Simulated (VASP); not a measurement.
**BaTe: single point with HSE06**

BaTe:

```
Ba Te
1.0
     0.00000    3.91416    3.91416
     3.91416    0.00000    3.91416
     3.91416    3.91416    0.00000
Ba Te
1 1
Direct
  0.00000 0.00000 0.00000
  0.25000 0.25000 0.25000
```

```json
{
 "Program": "VASP 6.6.1",
 "Task": "single point",
 "Functional": "HSE06",
 "Potentials or basis": "VASP PAW PBE potentials, release 64 (Ba_sv, Te)",
 "Cutoff": "520 eV",
 "k mesh": "4 × 4 × 4",
 "Occupations": "gaussian, width 0.01 eV",
 "Spin": "no spin polarisation",
 "Dipole correction": "no",
 "Grid for exact exchange (PRECFOCK)": "Normal",
 "Further INCAR settings": "ALGO = Normal; EDIFF = 1e-06; NBANDS = 15",
 "Share of exact exchange": "0.25",
 "Screening parameter": "0.2079 1/Å"
}
```

| Quantity | Value |
| --- | --- |
| Pressure | 0.0 GPa |
| Band gap on the k mesh | 3.29 eV (least direct gap 3.69 eV) |

Levels at points of the mesh, in eV from the valence-band top:
| k point | band 4 | band 5 | band 6 | band 7 | band 8 | band 9 | band 10 | band 11 | band 12 | band 13 |
| --- | --- | --- | --- | --- | --- | --- | --- | --- | --- | --- |
| (0.00, 0.00, 0.00) | -12.88 | -9.49 | -0.44 | -0.44 | -0.44 | 3.29 | 5.10 | 5.10 | 7.06 | 7.06 |
| (0.50, 0.00, 0.00) | -12.90 | -9.17 | -0.73 | -0.24 | -0.24 | 4.87 | 5.28 | 5.28 | 5.32 | 6.19 |
| (0.50, 0.50, 0.00) | -12.93 | -9.07 | -1.01 | 0.00 | 0.00 | 3.69 | 4.77 | 5.98 | 5.98 | 6.07 |

It took 6.6 min on 1 thread of Intel(R) Xeon(R) Platinum 8488C (Sapphire Rapids) (shared host), peak memory 0.39 GiB.

Caveat: the structure was generated, so it needn't be the stable form of BaTe; the PAW data sets were made with another functional, which shifts forces and pressure a little; spin-orbit coupling is left out, which moves the levels of the heavy elements. A k mesh can miss the band edges.
